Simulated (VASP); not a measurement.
Crystal: GaN.

```
Ga N
1.0
     3.19000    0.00000    0.00000
    -1.59500    2.76262    0.00000
     0.00000    0.00000    5.17958
Ga N
2 2
Direct
  0.33333 0.66667 0.99986
  0.66667 0.33333 0.49986
  0.33333 0.66667 0.37714
  0.66667 0.33333 0.87714
```

Base run:

- Program: VASP 6.6.1
- Functional: PBE
- Potentials or basis: VASP PAW PBE potentials, release 64 (Ga_d, N)
- Cutoff: 600 eV
- k mesh: 8 × 8 × 6
- Occupations: gaussian, width 0.01 eV
- Spin: no spin polarisation

Its results: band gap on the k mesh 1.93 eV; pressure 5.5 GPa; largest force 0.004 eV/Å.

Q: The run is repeated on the same cell with these changes: functional from PBE to LDA; potentials or basis from VASP PAW PBE potentials, release 64 (Ga_d, N) to VASP PAW LDA potentials, release 64 (Ga_d, N). What comes out?

A: Band gap on the k mesh 1.94 eV; pressure -5.2 GPa; largest force 0.008 eV/Å.

Caveats: the cell stands under pressure (at least some runs); the cell stands under tension (at least some runs).

Wall time of the runs with 4 atoms in the input: PBE single point, 53 s; LDA single point, 80 s. They ran on one MPI rank of Intel Xeon Platinum 8259CL (Skylake/Cascade Lake). Launch command: `mpirun -np 1 vasp_std > vasp.out`. This isn't a like-for-like benchmark. The hosts were shared with other jobs, which can slow a run.
